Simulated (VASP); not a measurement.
Input of a VASP 6.6.1 run:

Contents of INCAR:

```
SYSTEM = Sn2F
PREC = Accurate
ENCUT = 520
EDIFF = 1E-6
ISMEAR = 0
SIGMA = 0.1
LREAL = .False.
LASPH = .True.
NELM = 100
ALGO = Normal
ISIF = 2
LWAVE = .False.
LCHARG = .True.
GGA = PE
LELF = .True.
LVHAR = .True.
NBANDS = 24
```

KPOINTS

```
regular mesh
0
Gamma
  6 6 4
  0 0 0
```

Contents of POSCAR:

```
Sn2F
1.0
    4.6102146056      0.0000000030      0.0000000000
   -2.3051073054      3.9925629638      0.0000000000
    0.0000000000      0.0000000000      3.5303328606
Sn F
2 1
Direct
    0.3333333333      0.6666666667      0.2357148561
    0.6666666667      0.3333333333      0.7642851439
    0.0000000000      0.0000000000      0.0000000000
```

Potentials or basis: VASP PAW PBE potentials, release 64 (Sn_d, F).

Command:

```bash
$ cat potpaw_PBE.64/Sn_d/POTCAR potpaw_PBE.64/F/POTCAR > POTCAR
$ mpirun -np 1 vasp_std > vasp.out
```

Q: Estimate the band gap on the k mesh.

A: Zero (an odd number of electrons rules out a gap without spin polarisation).

Q: What does it give for the pressure?

A: 0.0 GPa.

Stress tensor (GPa, compression positive):
```
 0.12  0.00  0.00
 0.00  0.12  0.00
 0.00  0.00 -0.35
```

Caveat: the k points lie up to 0.44 Å⁻¹ apart, too coarse for converged energies and pressures of a metal; spin-orbit coupling is left out, which moves the levels of the heavy elements.

Cost: the PBE single point behind this (3 atoms in its input) needed 18 s of wall time on one MPI rank of Intel Xeon 6975P-C (Granite Rapids). The host was shared, so the time is rough.
